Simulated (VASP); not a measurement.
A run of VASP 6.6.1 is set up as follows.

INCAR

```
PREC = Accurate
ENCUT = 520
EDIFF = 1E-6
ISMEAR = 0
SIGMA = 0.1
LREAL = F
LASPH = T
NELM = 80
ALGO = Normal
ISIF = 2
LWAVE = F
LCHARG = T
GGA = PE
LELF = T
LVHAR = T
NBANDS = 20
```

The input KPOINTS:

```
Automatic mesh
0
Gamma
  6 6 6
```

Contents of POSCAR:

```
Ti2H
1.0
    3.9459179900      0.0000000000      0.0000000000
   -1.9729589900      3.4172652200      0.0000000000
    0.0000000000      0.0000000000      2.5722448400
Ti H
2 1
Direct
    0.3333333300      0.6666666700      0.4424764100
    0.6666666700      0.3333333300      0.5575235900
    0.0000000000      0.0000000000      0.5000000000
```

Potentials or basis: VASP PAW PBE potentials, release 64 (Ti_sv, H).

Launch:

```bash
$ cat potpaw_PBE.64/Ti_sv/POTCAR potpaw_PBE.64/H/POTCAR > POTCAR
$ mpirun -np 1 vasp_std > vasp.out
```

Question: What does it give for the band gap on the k mesh?

Answer: Zero (an odd number of electrons rules out a gap without spin polarisation).

Question: What does it give for the pressure?

Answer: 20.3 GPa.

Question: Predict the largest force.

Answer: 1.219 eV/Å.

Forces in eV/Å, atoms in the order of the input:
```
Ti   0.000  0.000 -1.219
Ti   0.000  0.000  1.219
H    0.000  0.000  0.000
```

Caveat: the k points lie up to 0.41 Å⁻¹ apart, too coarse for converged energies and pressures of a metal; forces of over 1 eV/Å act on the atoms, so gaps and moduli don't describe the material at rest.

The PBE single point behind this (3 atoms in its input) took 24 s of wall time on one MPI rank of AMD EPYC 7R43 (Zen 3). The host was shared, so the time is rough.
